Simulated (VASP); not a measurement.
Write the native input for VASP 6.6.1 that does the following.

```
Task                   : single point
Functional             : LDA
Potentials or basis    : VASP PAW LDA potentials, release 64 (Ta_pv, C)
Cutoff                 : 600 eV
k mesh                 : 10 × 10 × 10
Occupations            : fermi-dirac, width 0.05 eV
Spin                   : no spin polarisation
Dipole correction      : no
Further INCAR settings : ALGO = Normal; EDIFF = 1e-06; NBANDS = 14
```

The structure of TaC lies in POSCAR:

```
TaC
1.0
    0.0000000000      2.1929557765      2.1929557765
    2.1929557765      0.0000000000      2.1929557765
    2.1929557765      2.1929557765      0.0000000000
Ta C
1 1
Direct
    0.0000000000      0.0000000000      0.0000000000
    0.5000000000      0.5000000000      0.5000000000
```

This cell differs from its parent crystal: volume scaled by 0.96.

One way to write it, as run:

INCAR

```
PREC     = Accurate       # precision mode
ENCUT    = 600            # plane-wave cutoff, eV
EDIFF    = 1E-6           # SCF threshold, eV
ISMEAR   = -1             # smearing method
SIGMA    = 0.05           # smearing width, eV
LREAL    = F              # projectors in reciprocal space
LASPH    = T              # aspherical terms in the spheres
NELM     = 120            # most SCF steps
ALGO     = Normal         # electronic algorithm
ISIF     = 2              # what is computed and relaxed
LWAVE    = F              # write WAVECAR
LCHARG   = F              # write CHGCAR
NBANDS   = 14             # bands
GGA_COMPAT= F
```

KPOINTS

```
Automatic mesh
0
Gamma
  10 10 10
```

Potentials or basis: VASP PAW LDA potentials, release 64 (Ta_pv, C).

The run is started by

```console
$ cat potpaw_LDA.64/Ta_pv/POTCAR potpaw_LDA.64/C/POTCAR > POTCAR
$ mpirun -np 1 vasp_std > vasp.out
```

Results of the run:

The pressure is 8.9 GPa.

Run time: 14 s on 1 thread of Intel(R) Xeon(R) Platinum 8488C (Sapphire Rapids), on a shared host, peak memory 0.15 GiB.
